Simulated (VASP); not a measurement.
Here is a VASP 6.6.1 calculation.

The input INCAR:

```
ALGO = Normal ; EDIFF = 1E-6
ENCUT = 600 ; GGA = PE
GGA_COMPAT = False ; ISIF = 2
ISMEAR = 0 ; LASPH = True
LCHARG = False ; LREAL = False
LWAVE = False ; NBANDS = 11
NELM = 120 ; PREC = Accurate
SIGMA = 0.05
```

Contents of KPOINTS:

```
k-points
0
Gamma
  14 14 14
```

The input POSCAR:

```
AlN
1.0
    0.0000000000      2.0347187455      2.0347187455
    2.0347187455      0.0000000000      2.0347187455
    2.0347187455      2.0347187455      0.0000000000
Al N
1 1
Direct
    0.0000000000      0.0000000000      0.0000000000
    0.5000000000      0.5000000000      0.5000000000
```

Potentials or basis: VASP PAW PBE potentials, release 64 (Al, N).

Launch:

```sh
$ cat potpaw_PBE.64/Al/POTCAR potpaw_PBE.64/N/POTCAR > POTCAR
$ mpirun -np 1 vasp_std > vasp.out
```

What does it give for the pressure?

-0.2 GPa.

What does it give for the band gap on the k mesh?

4.42 eV (least direct gap 5.40 eV).

A k mesh can miss the band edges.

Cost: the PBE single point behind this (2 atoms in its input) took 22 s of wall time on one MPI rank of Intel Xeon 8259CL. The host was shared with other jobs, which can slow a run.
